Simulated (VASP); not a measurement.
ZrS, 2 atoms in the cell. Symmetry: Fm-3m, No. 225, cubic system. Conventional cell: a = 4.806 Å, b = 4.806 Å, c = 4.806 Å, α = 90.00°, β = 90.00°, γ = 90.00°. Zr (site symmetry m-3m) has 6 S at 2.40 Å within 3.2 Å. S (site symmetry m-3m) has 6 Zr at 2.40 Å within 3.2 Å. 

```yaml
Program: VASP 6.6.1
Task: single point
Functional: LDA
Potentials_or_basis: VASP PAW LDA potentials, release 64 (Zr_sv, S)
Cutoff: 520 eV
k_mesh: 16 × 16 × 16
Occupations: gaussian, width 0.15 eV
Spin: collinear spin
Starting_moments: "[0.5, 0.0] μB"
Fixed_moment: 0.5 μB
Dipole_correction: no
Further_INCAR_settings: ALGO = Normal; EDIFF = 1e-06; NBANDS = 20
```

Potentials or basis: VASP PAW LDA potentials, release 64 (Zr_sv, S).

Command:

```bash
$ cat potpaw_LDA.64/Zr_sv/POTCAR potpaw_LDA.64/S/POTCAR > POTCAR
$ mpirun -np 1 vasp_std > vasp.out
```

Hardware: 1 thread of Intel(R) Xeon(R) 6975P-C (Granite Rapids) (shared host).

Task: How long does it take, and how much memory?

Result: Wall time 75 s on 1 thread of Intel(R) Xeon(R) 6975P-C (Granite Rapids), on a shared host, peak memory 0.24 GiB. Counts: scf iterations 12, k points 145.
